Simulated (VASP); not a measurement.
Here is a VASP 6.6.1 calculation.

Contents of INCAR:

```
SYSTEM = In
PREC = Accurate
ENCUT = 400
EDIFF = 1E-8
ISMEAR = -1
SIGMA = 0.05
LREAL = .False.
LASPH = .True.
NELM = 120
ALGO = Normal
ISIF = 2
LWAVE = .False.
LCHARG = .False.
GGA = PE
LEFG = .True.
NBANDS = 20
GGA_COMPAT = .False.
```

The input KPOINTS:

```
Automatic mesh
0
Gamma
  8 8 8
  0 0 0
```

POSCAR

```
In
1.0
    0.0000000000      3.2520696876      3.2520696876
    3.2520696876      0.0000000000      3.2520696876
    3.2520696876      3.2520696876      0.0000000000
In
2
Direct
   -0.1250000000     -0.1250000000     -0.1250000000
    0.1250000000      0.1250000000      0.1250000000
```

Potentials or basis: VASP PAW PBE potentials, release 64 (In_d).

Launch:

```console
$ cat potpaw_PBE.64/In_d/POTCAR > POTCAR
$ mpirun -np 1 vasp_std > vasp.out
```

**Question.** Predict the pressure.

**Answer.** 2.9 GPa.

**Question.** Estimate the band gap on the k mesh.

**Answer.** Zero (bands 13 and 14 overlap by 3.77 eV).

Caveat: spin-orbit coupling is left out, which moves the levels of the heavy elements.

The VASP run behind this (2 atoms in its input) took 33 s of wall time on one MPI rank of AMD EPYC 7R13 (Zen 3). The host was shared, so the time is rough.
